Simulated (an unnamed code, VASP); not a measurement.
# One calculation of SrTe, two programs

```
Sr Te
1.0
     0.03675    3.76158    3.76158
     3.76158    0.03675    3.76158
     3.76158    3.76158    0.03675
Sr Te
1 1
Direct
  0.00106 0.00106 0.00106
  0.24894 0.24894 0.24894
```

Change from the starting cell: shear_111 strain +1.5%.

Alike in both runs: task single point; functional PBE; k mesh 6 × 6 × 6; occupations fermi-dirac, width 0.02 eV; no spin polarisation.

|  | VASP | unnamed code |
| --- | --- | --- |
| version | VASP 6.6.1 | unnamed code |
| potentials or method | VASP PAW PBE potentials, release 64 (Sr_sv, Te) | plane waves, PAW |
| plane-wave cutoff (eV) | 520 | 420 |
| valence electrons in the cell | 16 | 26 |

VASP gave:

```
gap on the k mesh at the Fermi level (eV)                     : 2.72
pressure (GPa)                                                : -0.1
traceless stress, the component that is largest in VASP (GPa) : -0.05
```

**Question.** Which values does the unnamed code return?

**Answer.** gap on the k mesh at the Fermi level (eV): 2.71; pressure (GPa): -0.1; traceless stress, the component that is largest in VASP (GPa): -0.05.

With one functional, cell and mesh, what is left measures potentials, basis and numerics. VASP's potentials hold 16 valence electrons a cell and the unnamed code's 26, so a difference there can come from the potentials and not from the codes.

Neither program's run includes spin-orbit coupling.
